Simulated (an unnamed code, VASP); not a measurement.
# CaSc2: VASP beside the unnamed code

File INCAR:

```
SYSTEM = CaSc2
PREC = Accurate
ENCUT = 600
EDIFF = 1E-6
ISMEAR = 0
SIGMA = 0.1
LREAL = .False.
LASPH = .True.
NELM = 100
ALGO = Normal
ISIF = 3
LWAVE = .False.
LCHARG = .False.
GGA = PE
IBRION = 2
NSW = 90
EDIFFG = -0.04
```

File KPOINTS:

```
Automatic mesh
0
Gamma
  6 6 4
  0 0 0
```

The input POSCAR:

```
CaSc2
1.0
    4.1815933200      0.0000000000      0.0000000000
   -2.0907966600      3.6213660500      0.0000000000
    0.0000000000      0.0000000000      4.1825682000
Ca Sc
1 2
Direct
    0.0000000000      0.0000000000      0.0000000000
    0.3333333300      0.6666666700      0.5000000000
    0.6666666700      0.3333333300      0.5000000000
```

Input for the unnamed code:

```yaml
crystal:
  lattice:
    - [4.18159332, 0.0, 0.0]
    - [-2.09079666, 3.62136605, 0.0]
    - [0.0, 0.0, 4.1825682]
  atoms:
    - { symbol: Ca, position: [0.0, 0.0, 0.0] }
    - { symbol: Sc, position: [0.33333333, 0.66666667, 0.5] }
    - { symbol: Sc, position: [0.66666667, 0.33333333, 0.5] }
basis:
  ecutwfc: 420
kpoints:
  mp_grid: { grid: [6, 6, 4] }
hamiltonian:
  xc: pbe
scf:
  occupations: { method: gaussian, width: 0.1 }
  lower_state_search: "off"
output:
  forces: true
  stress: true
  eigenvalues: true
relax:
  adjacent_minimum: "off"
  f_tol: 0.04
  max_steps: 70
  cell: { stress_tol: 0.4 }
```

Change from the starting cell: species swapped into the NdGa2 type (P6/mmm, No. 191).

Alike in both runs: task relaxation of cell and atoms; functional PBE; k mesh 6 × 6 × 4; occupations gaussian, width 0.1 eV; no spin polarisation.

|  | VASP | unnamed code |
| --- | --- | --- |
| version | VASP 6.6.1 | unnamed code |
| potentials or method | VASP PAW PBE potentials, release 64 (Ca_sv, Sc_sv) | scalar-relativistic, plane waves, PAW |
| plane-wave cutoff (eV) | 600 | 420 |
| valence electrons in the cell | 32 | 32 |

```tsv
	VASP	unnamed code	unnamed code less VASP
gap on the k mesh at the Fermi level, each at its own relaxed structure (eV)	none	none	-
relaxed volume (Å³/atom)	29.14	29.08	-0.054
relaxed length of the cell vector where the two differ most in proportion (Å)	3.325	3.317	-0.0075
```

A gap of «none» marks a metal or a gap that the smearing closes.

The k mesh is coarse, so the values compare programs but aren't converged. Noted on VASP's run: the volume moved by over 15 %.

Run times:

- unnamed code: 43 s of wall time on 1 thread of an Arm Neoverse N1, started by `dft run input.yaml --threads 1 --pin off --max-ram 2048MiB --backend cpu --events-out ev --progress --plain --runs-dir out`.

Each time is that of a single run on a shared host, so it is rough. The unnamed code's time covers its whole relaxation, of 12 steps. The unnamed code was a development build.
